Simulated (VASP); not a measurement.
Write the native input for VASP 6.6.1 that does the following.

```
Task                   : single point
Functional             : PBE
Potentials or basis    : VASP PAW PBE potentials, release 64 (Si, C)
Cutoff                 : 600 eV
k mesh                 : 7 × 7 × 2
Occupations            : gaussian, width 0.01 eV
Spin                   : no spin polarisation
Dipole correction      : no
Further INCAR settings : ALGO = Normal; EDIFF = 1e-06; NBANDS = 26
```

The structure of SiC lies in POSCAR:

```
SiC
1.0
    3.0756941500      0.0000000000      0.0000000000
   -1.5378470700      2.6636292700      0.0000000000
    0.0000000000      0.0000000000     10.0706464800
Si C
4 4
Direct
    0.6666666685      0.3333333283      0.9378419795
    0.3333333264      0.6666666679      0.4378419795
    0.0000000000      0.0000000000      0.6878943803
    0.0000000000      0.0000000000      0.1878943803
    0.6666666685      0.3333333283      0.7498025896
    0.3333333264      0.6666666679      0.2498025896
    0.0000000000      0.0000000000      0.5004600499
    0.0000000000      0.0000000000      0.0004600499
```

These files were run (other wordings do the same):

INCAR

```
PREC = Accurate
ENCUT = 600
EDIFF = 1E-6
ISMEAR = 0
SIGMA = 0.01
LREAL = False
LASPH = True
NELM = 120
ALGO = Normal
ISIF = 2
LWAVE = False
LCHARG = False
GGA = PE
NBANDS = 26
GGA_COMPAT = False
```

KPOINTS

```
regular mesh
0
Gamma
  7 7 2
```

Potentials or basis: VASP PAW PBE potentials, release 64 (Si, C).

Command:

```sh
$ cat potpaw_PBE.64/Si/POTCAR potpaw_PBE.64/C/POTCAR > POTCAR
$ mpirun -np 1 vasp_std > vasp.out
```

Results of the run:

```yaml
Pressure: 3.7 GPa
Largest_force: 0.003 eV/Å
Band_gap_on_the_k_mesh: 2.41 eV (least direct gap 3.48 eV)
```

Caveat: the cell stands under pressure.

Run time: 64 s on 1 thread of Intel Xeon 8481C, with other jobs on the host, peak memory 0.23 GiB.
